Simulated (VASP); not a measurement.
Wanted: the native input for a VASP 6.6.1 run.

* Task: single point
* Functional: PBE
* Potentials or basis: VASP PAW PBE potentials, release 64 (Sc_sv, S)
* Cutoff: 500 eV
* k mesh: 3 × 3 × 3
* Occupations: gaussian, width 0.2 eV
* Spin: no spin polarisation
* Dipole correction: no
* Further INCAR settings: ALGO = Normal; EDIFF = 1e-06; NBANDS = 40

The structure of Sc4S3 lies in POSCAR:

```
Sc4S3
1.0
    5.2712633565      0.0000000000      0.0000000000
    0.0000000000      5.2712633565      0.0000000000
    0.0000000000      0.0000000000      6.4081526058
Sc S
4 3
Direct
    0.2590878739      0.2590878739      0.2778523192
    0.7409121261      0.7409121261      0.2778523192
    0.7409121261      0.2590878739      0.7221476808
    0.2590878739      0.7409121261      0.7221476808
    0.0000000000      0.0000000000      0.0000000000
    0.0000000000      0.0000000000      0.5000000000
    0.5000000000      0.5000000000      0.0000000000
```

The cell was generated, and may not be a known phase.

These files were run (other wordings do the same):

INCAR

```
SYSTEM = Sc4S3
ALGO = Normal ; EDIFF = 1E-6
ENCUT = 500 ; GGA = PE
GGA_COMPAT = .FALSE. ; ISIF = 2
ISMEAR = 0 ; LASPH = .TRUE.
LCHARG = .FALSE. ; LREAL = .FALSE.
LWAVE = .FALSE. ; NBANDS = 40
NELM = 120 ; PREC = Accurate
SIGMA = 0.2
```

KPOINTS

```
k-points
0
G
  3 3 3
  0 0 0
```

Potentials or basis: VASP PAW PBE potentials, release 64 (Sc_sv, S).

The run is started by

```sh
$ cat potpaw_PBE.64/Sc_sv/POTCAR potpaw_PBE.64/S/POTCAR > POTCAR
$ mpirun -np 1 vasp_std > vasp.out
```

It gave:

```yaml
Pressure: 0.3 GPa
Largest_force: 0.055 eV/Å
Band_gap_on_the_k_mesh: zero (bands 31 and 32 overlap by 0.52 eV)
```

Caveat: the k points lie up to 0.40 Å⁻¹ apart, too coarse for converged energies and pressures of a metal.

Wall time 94 s on 1 thread of Intel(R) Xeon(R) Processor (Emerald Rapids) (shared host), peak memory 0.26 GiB.
